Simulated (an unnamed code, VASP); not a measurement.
## One calculation of Ni, two programs

INCAR

```
SYSTEM = Ni
  PREC = Accurate
  ENCUT = 520
  EDIFF = 1E-6
  ISMEAR = 0
  SIGMA = 0.1
  LREAL = .FALSE.
  LASPH = .TRUE.
  NELM = 150
  ALGO = Fast
  ISIF = 2
  LWAVE = .FALSE.
  LCHARG = .FALSE.
  ISPIN = 2
  MAGMOM = 0.6
  LORBIT = 11
  LMAXMIX = 4
  GGA = PS
  NBANDS = 15
```

The input KPOINTS:

```
regular mesh
0
G
  22 22 22
  0 0 0
```

File POSCAR:

```
Ni
1.0
   -1.3200723754      1.3200723754      1.3200723754
    1.3200723754     -1.3200723754      1.3200723754
    1.3200723754      1.3200723754     -1.3200723754
Ni
1
Direct
    0.0000000000      0.0000000000      0.0000000000
```

Input for the unnamed code:

```yaml
crystal:
  lattice:
    - [-1.3200723754, 1.3200723754, 1.3200723754]
    - [1.3200723754, -1.3200723754, 1.3200723754]
    - [1.3200723754, 1.3200723754, -1.3200723754]
  atoms:
    - { symbol: Ni, position: [0.0, 0.0, 0.0], spin: 0.6 }
basis:
  ecutwfc: 420
kpoints:
  mp_grid: { grid: [22, 22, 22] }
hamiltonian:
  xc: pbesol
scf:
  occupations: { method: gaussian, width: 0.1 }
output:
  forces: true
  stress: true
  eigenvalues: true
  populations: true
magnetization:
  spin_polarized: true
```

Alike in both runs: task single point; functional PBEsol; k mesh 22 × 22 × 22; occupations gaussian, width 0.1 eV; collinear spin.

|  | VASP | unnamed code |
| --- | --- | --- |
| version | VASP 6.6.1 | unnamed code |
| potentials or method | VASP PAW PBE potentials, release 64 (Ni) | scalar-relativistic, plane waves, PAW |
| plane-wave cutoff (eV) | 520 | 420 |
| valence electrons in the cell | 10 | 18 |

|  | VASP | unnamed code | unnamed code less VASP |
| --- | --- | --- | --- |
| gap on the k mesh at the Fermi level (eV) | none | none | - |
| net moment per atom (μB) | 0.12 | 0.10 | -0.012 |
| size of the moment on the site where the two differ most (μB) | 0.12 | 0.11 | -0.007 |

VASP's potentials were made for PBE, not for PBEsol. Site moments also hang on the region over which each program counts them. A gap of «none» marks a metal or a gap that the smearing closes. VASP's potentials hold 10 valence electrons a cell and the unnamed code's 18, so a difference there can come from the potentials and not from the codes.

Cost of the runs:

- unnamed code: 93 s of wall time on 1 thread of an Intel Xeon at 2.5 GHz (Skylake/Cascade Lake), started by `dft run input.yaml --threads 1 --pin off --max-ram 2560MiB --backend cpu --events-out ev --progress --plain --runs-dir out`.

Each run was timed once on a shared host, so it is rough. A time includes anything else that the run computed. The unnamed code was a development build.
